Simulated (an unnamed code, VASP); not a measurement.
PbO2 in VASP and in the unnamed code

INCAR

```
PREC = Accurate
ENCUT = 520
EDIFF = 1E-6
ISMEAR = -1
SIGMA = 0.05
LREAL = False
LASPH = True
NELM = 150
ALGO = Normal
ISIF = 2
LWAVE = False
LCHARG = True
MAGMOM = 0 0 0 0 0 0 0 0 0
LORBIT = 11
LSORBIT = True
GGA_COMPAT = False
LORBMOM = True
GGA = PS
LVHAR = True
NBANDS = 39
```

KPOINTS

```
Automatic mesh
0
Gamma
  9 9 9
```

POSCAR

```
PbO2
1.0
    0.0000000000      2.7019920000      2.7019920000
    2.7019920000      0.0000000000      2.7019920000
    2.7019920000      2.7019920000      0.0000000000
Pb O
1 2
Direct
    0.0000000000      0.0000000000      0.0000000000
    0.7500000000      0.7500000000      0.7500000000
    0.2500000000      0.2500000000      0.2500000000
```

Contents of input.yaml:

```yaml
crystal:
  lattice:
    - [0.0, 2.701992, 2.701992]
    - [2.701992, 0.0, 2.701992]
    - [2.701992, 2.701992, 0.0]
  atoms:
    - { symbol: Pb, position: [0.0, 0.0, 0.0] }
    - { symbol: O, position: [0.75, 0.75, 0.75] }
    - { symbol: O, position: [0.25, 0.25, 0.25] }
hamiltonian:
  xc: pbesol
  pseudopotentials: { kind: paw_fr }
magnetization:
  noncollinear: true
  spin_orbit: true
kpoints:
  mp_grid: { grid: [9, 9, 9] }
  band_path:
    path:
      - [[0.0, 0.0, 0.0], [0.5, 0.0, 0.5], [0.5, 0.25, 0.75], [0.375, 0.375, 0.75], [0.0, 0.0, 0.0], [0.5, 0.5, 0.5], [0.625, 0.25, 0.625], [0.5, 0.25, 0.75], [0.5, 0.5, 0.5], [0.375, 0.375, 0.75]]
      - [[0.625, 0.25, 0.625], [0.5, 0.0, 0.5]]
    npoints: 14
scf:
  occupations: { method: fermi_dirac, width: 0.05 }
  n_extra_bands: 7
output:
  forces: true
  stress: true
  eigenvalues: true
  fatbands: false
```

Alike in both runs: functional PBEsol; k mesh 9 × 9 × 9; occupations fermi-dirac, width 0.05 eV; non-collinear spin, spin-orbit coupling.

|  | VASP | unnamed code |
| --- | --- | --- |
| version | VASP 6.6.1 | unnamed code |
| potentials or method | VASP PAW PBE potentials, release 64 (Pb_d, O) | unnamed-code PAW |
| plane-wave cutoff (eV) | 520 | 420 |
| valence electrons in the cell | 26 | 26 |
| task | single point | band structure |

|  | VASP | unnamed code | unnamed code less VASP |
| --- | --- | --- | --- |
| pressure (GPa) | -5.8 | -6.1 | -0.31 |

VASP's potentials were made for PBE, not for PBEsol. The functional is the same, so the differences come from potentials, cutoffs and numerics.

How long it took:

- unnamed code: 18 s of wall time on 2 threads of an Arm Neoverse V1, started by `dft run input.yaml --threads 2 --pin off --max-ram 5632MiB --backend cpu --events-out ev --progress --plain --runs-dir out`.

Each run was timed once on a shared host, so it is rough. A time includes anything else that the run computed. The unnamed code was a development build. These times show the scale of the cost.
